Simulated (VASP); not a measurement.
Here is a VASP 6.6.1 calculation.

The input INCAR:

```
ALGO = Normal ; EDIFF = 1E-6
ENCUT = 500 ; GGA = PE
GGA_COMPAT = F ; ISIF = 2
ISMEAR = 0 ; LASPH = T
LCHARG = F ; LMAXMIX = 6
LREAL = F ; LWAVE = F
NBANDS = 15 ; NELM = 200
PREC = Accurate ; SIGMA = 0.1
```

The input KPOINTS:

```
k-points
0
Gamma
  4 4 6
```

Contents of POSCAR:

```
SmH3
1.0
    3.4100255853      0.0000000000      0.0000000000
    0.0000000000      3.4100255853      0.0000000000
    0.0000000000      0.0000000000      3.4067286995
Sm H
1 3
Direct
    0.0000000000      0.0000000000      0.0000000000
    0.5000000000      0.5000000000      0.0000000000
    0.5000000000      0.0000000000      0.5000000000
    0.0000000000      0.5000000000      0.5000000000
```

Potentials or basis: VASP PAW PBE potentials, release 64 (Sm_3, H), 4f in core.

Run with:

```console
$ cat potpaw_PBE.64/Sm_3/POTCAR potpaw_PBE.64/H/POTCAR > POTCAR
$ mpirun -np 1 vasp_std > vasp.out
```

Question: Predict the pressure.

Answer: -0.1 GPa.

Question: Predict the band gap on the k mesh.

Answer: Zero (bands 7 and 8 overlap by 0.10 eV).

Stress tensor (GPa, compression positive):
```
-0.22  0.00  0.00
 0.00 -0.22  0.00
 0.00  0.00  0.21
```

Caveat: the k points lie up to 0.46 Å⁻¹ apart; spin-orbit coupling is left out, which moves the levels of the heavy elements; the 4f electrons are frozen in the core, so they carry no moment and show no levels. Spin polarisation is off, so any magnetic state and its effect on volume and gap are missing.

The PBE single point behind this (4 atoms in its input) took 8.7 s of wall time on one MPI rank of AMD EPYC 9R45 (Zen 5). The host was shared with other jobs.
